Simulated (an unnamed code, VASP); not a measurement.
RbZr2 in VASP and in the unnamed code

```
Rb Zr
1.0
    10.08535    0.00000    0.00000
    -5.04268    8.73417    0.00000
     0.00000    0.00000    2.90698
Rb Zr
3 6
Cartesian
  0.0000 5.8228 0.0000
  5.0427 2.9114 0.0000
  0.0000 0.0000 1.4535
  3.3720 0.0000 0.0000
  3.3567 5.8139 0.0000
  -1.6860 2.9203 0.0000
  6.7501 0.0000 1.4535
  1.6676 2.8884 1.4535
  -3.3750 5.8457 1.4535
```

Alike in both runs: functional PBE; k mesh 6 × 6 × 12; occupations gaussian, width 0.1 eV; no spin polarisation.

The unnamed code relaxed the structure, and its values are those at the end. VASP's run is a single point on that final structure, the one shown.

```csv
,VASP,unnamed code
version,VASP 6.6.1,unnamed code
potentials or method,"VASP PAW PBE potentials, release 64 (Rb_sv, Zr_sv)","scalar-relativistic, plane waves, PAW"
plane-wave cutoff (eV),500,420
valence electrons in the cell,99,99
```

```tsv
	VASP	unnamed code	unnamed code less VASP
gap on the k mesh at the Fermi level (eV)	none	none	-
pressure (GPa)	0.1	0.0	-0.10
```

A gap of «none» marks a metal or a gap that the smearing closes.

Cost of the runs:

|  | VASP | unnamed code |
| --- | --- | --- |
| wall time | not given | 6.8 min |
| run on | 1 core | 1 thread |
| processor | Intel Xeon 8259CL | AMD EPYC 7R43 (Zen 3) |
| launch command | `mpirun -np 1 vasp_std > vasp.out` | `dft run input.yaml --threads 1 --pin off --max-ram 2560MiB --backend cpu --events-out ev --progress --plain --runs-dir out` |

Each time is that of a single run on a host shared with other jobs, which can slow it. The unnamed code's time covers its whole relaxation, of 5 steps. The unnamed code was a development build. These times show the scale of the cost.
